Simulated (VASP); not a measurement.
Wanted: the native input for a VASP 6.6.1 run.

```
Task                   : relaxation of cell and atoms
Functional             : PBE
Potentials or basis    : VASP PAW PBE potentials, release 64 (Ta_sv_GW, F)
Cutoff                 : 700 eV
k mesh                 : 3 × 5 × 3
Occupations            : gaussian, width 0.2 eV
Spin                   : no spin polarisation
Dipole correction      : no
Further INCAR settings : ALGO = Normal; EDIFF = 1e-07; IBRION = 2; EDIFFG = -0.08; NSW = 36; ISIF = 3
```

The structure of Ta2F lies in POSCAR:

```
Ta2F
1.0
    6.2421710400      0.0000000000      0.0000000000
    0.0000000000      3.0243986800      0.0000000000
   -0.0131994000      0.0000000000      5.0439101800
Ta F
4 2
Direct
    0.6566610600      0.5665285200      0.3856140400
    0.3433389400      0.0665285200      0.1143859600
    0.3433389400      0.4334714800      0.6143859600
    0.6566610600      0.9334714800      0.8856140400
    0.0000000000      0.0000000000      0.0000000000
    0.0000000000      0.5000000000      0.5000000000
```

The cell was generated, and may not be a known phase.

One way to write it, as run:

INCAR

```
PREC = Accurate
ENCUT = 700
EDIFF = 1E-7
ISMEAR = 0
SIGMA = 0.2
LREAL = F
LASPH = T
NELM = 120
ALGO = Normal
ISIF = 3
LWAVE = F
LCHARG = F
GGA = PE
IBRION = 2
NSW = 36
EDIFFG = -0.08
GGA_COMPAT = F
NELMIN = 4
```

KPOINTS

```
Automatic mesh
0
Gamma
  3 5 3
```

Potentials or basis: VASP PAW PBE potentials, release 64 (Ta_sv_GW, F).

Launch:

```bash
$ cat potpaw_PBE.64/Ta_sv_GW/POTCAR potpaw_PBE.64/F/POTCAR > POTCAR
$ mpirun -np 1 vasp_std > vasp.out
```

Results of the run:

- Relaxed volume: 17.10 Å³/atom
- Relaxed cell: a = 6.426 Å, b = 2.863 Å, c = 5.748 Å, α = 90.00°, β = 103.94°, γ = 90.00°
- Space group after relaxing (to 0.1 Å): P2_1/c (No. 14)
- Energy gained by relaxing: 432.1 meV/atom
- Ionic steps: 19
- Pressure after relaxing: 0.6 GPa
- Largest force after relaxing: 0.033 eV/Å
- Band gap on the k mesh: zero (bands 33 and 34 overlap by 0.61 eV)

Caveat: the k points lie up to 0.44 Å⁻¹ apart in the final cell, too coarse for converged energies and pressures of a metal; spin-orbit coupling is left out, which moves the levels of the heavy elements; the relaxation stopped at a loose force limit of 0.08 eV/Å, so its end isn't a converged minimum.

Wall time 18 min on 1 thread of AMD EPYC 9R45 96-Core Processor (Zen 5), with other jobs on the host, peak memory 0.27 GiB.
